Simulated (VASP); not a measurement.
# TiCo (Pm-3m) in VASP: relaxation of cell and atoms with PBE

Aim: the relaxation of cell and atoms of TiCo with PBE.

Program: VASP 6.6.1. These are calculated values, not measurements. Logs are shortened: lines on timing, memory, paths and dates and some standing lists are left out, and cuts for length are marked.

## Step 1: The cell of the first run

It takes space group Pm-3m (No. 221, cubic). Conventional cell: a = 2.996 Å, b = 2.996 Å, c = 2.996 Å, α = 90.00°, β = 90.00°, γ = 90.00°. Within 3.4 Å of Ti (site symmetry m-3m) lie 8 Co at 2.59 Å and 6 Ti at 3.00 Å. Within 3.4 Å of Co (site symmetry m-3m) lie 8 Ti at 2.59 Å and 6 Co at 3.00 Å.

## Step 2: Relaxation of cell and atoms, PBE, collinear spin, ferromagnetic start

Input file INCAR:

```
PREC = Accurate
ENCUT = 600
EDIFF = 1E-6
ISMEAR = 0
SIGMA = 0.1
LREAL = False
LASPH = True
NELM = 150
ALGO = Normal
ISIF = 3
LWAVE = False
LCHARG = False
ISPIN = 2
MAGMOM = 0 0.62
LORBIT = 11
LMAXMIX = 4
GGA = PE
IBRION = 2
NSW = 80
EDIFFG = -0.01
```

Input file KPOINTS:

```
regular mesh
0
Gamma
  14 14 14
```

Input file POSCAR:

```
TiCo
1.0
    2.9960516510      0.0000000000      0.0000000000
    0.0000000000      2.9960516510      0.0000000000
    0.0000000000      0.0000000000      2.9960516510
Ti Co
1 1
Direct
    0.5000000000      0.5000000000      0.5000000000
    0.0000000000      0.0000000000      0.0000000000
```

Potentials or basis: VASP PAW PBE potentials, release 64 (Ti_sv, Co).

On the command line:

```sh
> cat potpaw_PBE.64/Ti_sv/POTCAR potpaw_PBE.64/Co/POTCAR > POTCAR
> mpirun -np 1 vasp_std > vasp.out
```

OUTCAR:

```text
PREC = Accurate
   ENCUT = 600
   EDIFF = 1E-6
   ISMEAR = 0
   LREAL = False
   LASPH = True
   NELM = 150
   ISIF = 3
   ISPIN = 2
   LORBIT = 11
   GGA = PE
   IBRION = 2
   NSW = 80
   EDIFFG = -0.01

 ion  position               nearest neighbor table
   1  0.500  0.500  0.500-   2 2.59   2 2.59   2 2.59   2 2.59   2 2.59   2 2.59   2 2.59   2 2.59

   2  0.000  0.000  0.000-   1 2.59   1 2.59   1 2.59   1 2.59   1 2.59   1 2.59   1 2.59   1 2.59

  LATTYP: Found a simple cubic cell.
 ALAT       =     2.9960516510

  Lattice vectors:

 A1 = (   2.9960516510,   0.0000000000,   0.0000000000)
 A2 = (   0.0000000000,   2.9960516510,   0.0000000000)
 A3 = (   0.0000000000,   0.0000000000,   2.9960516510)

Analysis of symmetry for initial positions (statically):
=====================================================================
 Subroutine PRICEL returns:
 Original cell was already a primitive cell.

 Routine SETGRP: Setting up the symmetry group for a
 simple cubic supercell.

 Subroutine GETGRP returns: Found 48 space group operations
 (whereof 48 operations were pure point group operations)
 out of a pool of 48 trial point group operations.

The static configuration has the point symmetry O_h .

Analysis of symmetry for dynamics (positions and initial velocities):
=====================================================================
 Subroutine PRICEL returns:
 Original cell was already a primitive cell.

 Routine SETGRP: Setting up the symmetry group for a
 simple cubic supercell.

 Subroutine GETGRP returns: Found 48 space group operations
 (whereof 48 operations were pure point group operations)
 out of a pool of 48 trial point group operations.

The dynamic configuration has the point symmetry O_h .

Analysis of structural, dynamic, and magnetic symmetry:
=====================================================================
 Subroutine PRICEL returns:
 Original cell was already a primitive cell.

 Routine SETGRP: Setting up the symmetry group for a
 simple cubic supercell.

 Subroutine GETGRP returns: Found 48 space group operations
 (whereof 48 operations were pure point group operations)
 out of a pool of 48 trial point group operations.

The overall configuration has the point symmetry O_h .

 Subroutine INISYM returns: Found 48 space group operations
 (whereof 48 operations are pure point group operations),
 and found     1 'primitive' translations

----------------------------------------------------------------------------------------

                                     Primitive cell

  volume of cell :      26.8935

  direct lattice vectors                    reciprocal lattice vectors
     2.996051651  0.000000000  0.000000000     0.333772617  0.000000000  0.000000000
     0.000000000  2.996051651  0.000000000     0.000000000  0.333772617  0.000000000
     0.000000000  0.000000000  2.996051651     0.000000000  0.000000000  0.333772617

  length of vectors
     2.996051651  2.996051651  2.996051651     0.333772617  0.333772617  0.333772617

  position of ions in fractional coordinates (direct lattice)
     0.500000000  0.500000000  0.500000000
     0.000000000  0.000000000  0.000000000

  ion indices of the primitive-cell ions
   primitive index   ion index
                 1           1
                 2           2

----------------------------------------------------------------------------------------

 KPOINTS: regular mesh

Automatic generation of k-mesh.
 Grid dimensions read from file:
 generate k-points for:   14   14   14

 Generating k-lattice:

  Cartesian coordinates                     Fractional coordinates (reciprocal lattice)
     0.023840901  0.000000000  0.000000000     0.071428571  0.000000000  0.000000000
     0.000000000  0.023840901  0.000000000     0.000000000  0.071428571  0.000000000
     0.000000000  0.000000000  0.023840901     0.000000000  0.000000000  0.071428571

  Length of vectors
     0.023840901  0.023840901  0.023840901

  Shift w.r.t. Gamma in fractional coordinates (k-lattice)
     0.000000000  0.000000000  0.000000000

 Subroutine IBZKPT returns following result:
 ===========================================

 Found    120 irreducible k-points:

 Following reciprocal coordinates:
            Coordinates               Weight
  0.000000  0.000000  0.000000      1.000000
  0.071429  0.000000  0.000000      6.000000
  0.142857  0.000000  0.000000      6.000000
  0.214286  0.000000  0.000000      6.000000
  0.285714  0.000000  0.000000      6.000000
  0.357143  0.000000  0.000000      6.000000
[... 16 lines left out ...]
  0.285714  0.214286  0.000000     24.000000
  0.357143  0.214286  0.000000     24.000000
 [... further k-points ...]
   k-points           NKPTS =    120   k-points in BZ     NKDIM =    120   number of bands    NBANDS=     14
   number of dos      NEDOS =    301   number of ions     NIONS =      2
   total plane-waves  NPLWV =  13824
   dimension x,y,z NGX =    24 NGY =   24 NGZ =   24
   dimension x,y,z NGXF=    48 NGYF=   48 NGZF=   48
   ions per type =               1   1
   NGX,Y,Z   is equivalent  to a cutoff of  13.32, 13.32, 13.32 a.u.
   NGXF,Y,Z  is equivalent  to a cutoff of  26.63, 26.63, 26.63 a.u.
 SYSTEM =  unknown system
   PREC   = accura    normal or accurate (medium, high low for compatibility)
   ISTART =      0    job   : 0-new  1-cont  2-samecut
   ICHARG =      2    charge: 1-file 2-atom 10-const
   ISPIN  =      2    spin polarized calculation?
   LNONCOLLINEAR =      F non collinear calculations
   LSORBIT =      F    spin-orbit coupling
   LASPH  =      T    aspherical Exc in radial PAW
   ENCUT  =  600.0 eV  44.10 Ry    6.64 a.u.   5.98  5.98  5.98*2*pi/ulx,y,z
   NELM   =    150;   NELMIN=  2; NELMDL= -5     # of ELM steps
   EDIFF  = 0.1E-05   stopping-criterion for ELM
   LREAL  =      F    real-space projection
   EDIFFG = -.1E-01   stopping-criterion for IOM
   NSW    =     80    number of steps for IOM
   IBRION =      2    ionic relax: 0-MD 1-quasi-New 2-CG
   NFREE  =      1    steps in history (QN), initial steepest desc. (CG)
   ISIF   =      3    stress and relaxation
   ISYM   =      2    0-nonsym 1-usesym 2-fastsym
   POTIM  = 0.5000    time-step for ionic-motion
   TEBEG  =    0.0;   TEEND  =   0.0 temperature during run
   PSTRESS=    0.0 pullay stress
   NELECT =      21.0000    total number of electrons
   NUPDOWN=      -1.0000    fix difference up-down
   EMIN   =  10.00;   EMAX   =-10.00  energy-range for DOS
   EFERMI =   0.00;   METHOD = LEGACY
   ISMEAR =     0;   SIGMA  =   0.10  broadening in eV -4-tet -1-fermi 0-gaus
   EFERMI_NEDOS =   21; number of points for ismear=-14 and -15
   IALGO  =     38    algorithm
   IMIX   =      4    mixing-type and parameters
     AMIX     =   0.40;   BMIX     =  1.00
     AMIX_MAG =   1.60;   BMIX_MAG =  1.00
  volume/ion in A,a.u.               =      13.45        90.74
  Fermi-wavevector in a.u.,A,eV,Ry     =   1.507528  2.848814 30.921141  2.272640
  Thomas-Fermi vector in A             =   2.618102
   LORBIT       =     11    0 simple, 1 ext, 2 COOP (PROOUT), +10 PAW based schemes
   GGA     = PE    functional components
   LHFCALC =     F    Hartree Fock is set to
   AEXX    =    0.0000 exact exchange contribution
   IVDW    =     0    specifies the selected vdW correction
   LEPSILON=     F    determine dielectric tensor
   LRPA    =     F    only Hartree local field effects (RPA)
 conjugate gradient relaxation of ions
 spin polarized calculation
 Gauss-broadening in eV      SIGMA  =   0.10
  energy-cutoff  :      600.00
  volume of cell :       26.89
 maximum number of plane-waves:       916
 NGX is ok and might be reduce to    24
   NGX = 11   NGY = 11   NGZ = 11

--------------------------------------- Ionic step        1  -------------------------------------------

 number of electron      20.9999984 magnetization       0.8848656

 Free energy of the ion-electron system (eV)
  ---------------------------------------------------
  ext. energy  EPLUGINS =         0.00000000
  ---------------------------------------------------
  free energy    TOTEN  =       -15.67602795 eV

  energy without entropy =      -15.66635268  energy(sigma->0) =      -15.67119031

------------------------ aborting loop because EDIFF is reached ----------------------------------------

  FORCE on cell =-STRESS in cart. coord.  units (eV):
  Direction    XX          YY          ZZ          XY          YZ          ZX
  --------------------------------------------------------------------------------------
  -------------------------------------------------------------------------------------
  Total       -0.3767741     -0.3767741     -0.3767741      0.0000000      0.0000000      0.0000000
  in kB      -22.4462486    -22.4462486    -22.4462486      0.0000000      0.0000000      0.0000000
  external PRESSURE =     -22.4462486 kB  Pullay stress =       0.0000000 kB
[... 21 lines left out ...]
  energy  without entropy=      -15.6663526774  energy(sigma->0) =      -15.67119031

--------------------------------------- Ionic step        2  -------------------------------------------

 number of electron      20.9999987 magnetization       0.8514835

 E-fermi :  10.1559     XC(G=0): -12.6676

 val. band max:       10.1521121331   @ k =   0.3571   0.2857   0.1429
 cond. band min:      10.1568067986   @ k =   0.3571   0.2857   0.2857
 fundamental gap:      0.0046946655
 Fermi energy:        10.1559008925

 spin component 1

 k-point     1 :       0.0000    0.0000    0.0000
  band No.  band energies     occupation
      1     -46.9666      1.00000
      2     -23.0548      1.00000
      3     -23.0548      1.00000
      4     -23.0548      1.00000
      5       2.3963      1.00000
      6       5.9007      1.00000
      7       5.9007      1.00000
      8       8.2595      1.00000
      9       8.2596      1.00000
     10       8.2596      1.00000
     11      10.6504      0.00000
     12      10.6504      0.00000
     13      12.8815      0.00000
     14      12.8815      0.00000
[... 836 lines left out ...]
  energy  without entropy=      -15.6659398833  energy(sigma->0) =      -15.67109560

--------------------------------------- Ionic step        3  -------------------------------------------

 number of electron      20.9999983 magnetization       0.8707854

 Free energy of the ion-electron system (eV)
  ---------------------------------------------------
  ext. energy  EPLUGINS =         0.00000000
  ---------------------------------------------------
  free energy    TOTEN  =       -15.67863910 eV

  energy without entropy =      -15.66864084  energy(sigma->0) =      -15.67363997

 E-fermi :   9.9731     XC(G=0): -12.5956

 val. band max:        9.9728305909   @ k =   0.4286   0.1429   0.0714
 cond. band min:       9.9751759460   @ k =   0.3571   0.3571   0.0714
 fundamental gap:      0.0023453551
 Fermi energy:         9.9730977609

 spin component 1

 k-point     1 :       0.0000    0.0000    0.0000
  band No.  band energies     occupation
      1     -47.1607      1.00000
      2     -23.2527      1.00000
      3     -23.2527      1.00000
      4     -23.2527      1.00000
      5       2.2770      1.00000
      6       5.7790      1.00000
      7       5.7790      1.00000
      8       8.0920      1.00000
      9       8.0920      1.00000
     10       8.0920      1.00000
     11      10.4570      0.00000
     12      10.4570      0.00000
     13      12.6592      0.00000
     14      12.6592      0.00000
[... 832 lines left out ...]
  FREE ENERGIE OF THE ION-ELECTRON SYSTEM (eV)
  ---------------------------------------------------
  free  energy   TOTEN  =       -15.6786391022 eV

  energy  without entropy=      -15.6686408441  energy(sigma->0) =      -15.67363997

 reached required accuracy - stopping structural energy minimisation

 total charge

# of ion       s       p       d       tot
------------------------------------------
    1        2.248   6.181   1.863  10.292
    2        0.527   0.463   7.304   8.294
--------------------------------------------------
tot          2.776   6.644   9.166  18.585

 magnetization (x)

# of ion       s       p       d       tot
------------------------------------------
    1       -0.002  -0.013  -0.013  -0.028
    2        0.029  -0.004   0.923   0.947
--------------------------------------------------
tot          0.026  -0.017   0.910   0.919
```

It took 2.5 min on 1 thread of Intel Xeon Platinum 8259CL at 2.50GHz (Skylake/Cascade Lake), shared host; peak memory 0.23 GiB.

What came out:

- Free energy: -15.6786 eV
- Relaxed volume: 13.26 Å³/atom
- Relaxed cell: a = 2.982 Å, b = 2.982 Å, c = 2.982 Å, α = 90.00°, β = 90.00°, γ = 90.00°
- Space group after relaxing (to 0.05 Å): Pm-3m (No. 221)
- Energy gained by relaxing: 1.3 meV/atom
- Ionic steps: 3
- Pressure after relaxing: 0.1 GPa
- Net moment: 0.87 μB per cell
- Site moments: Ti -0.03; Co +0.95 μB
- Valence electrons inside the program's atomic spheres: Ti 10.29; Co 8.29

Step by step:
| step | energy change (eV) | largest force (eV/Å) | pressure (GPa) | volume (Å³) |
| --- | --- | --- | --- | --- |
| 1 | 0.0000 | 0.0000 | -2.24 | 26.89 |
| 2 | -0.0002 | 0.0000 | 2.17 | 26.17 |
| 3 | -0.0026 | 0.0000 | 0.06 | 26.52 |

Final structure:
```xyz
2
Lattice="2.9822 0.0000 0.0000 0.0000 2.9822 0.0000 0.0000 0.0000 2.9822" Properties=species:S:1:pos:R:3 pbc="T T T"
Ti    1.4911    1.4911    1.4911
Co    0.0000    0.0000    0.0000
```
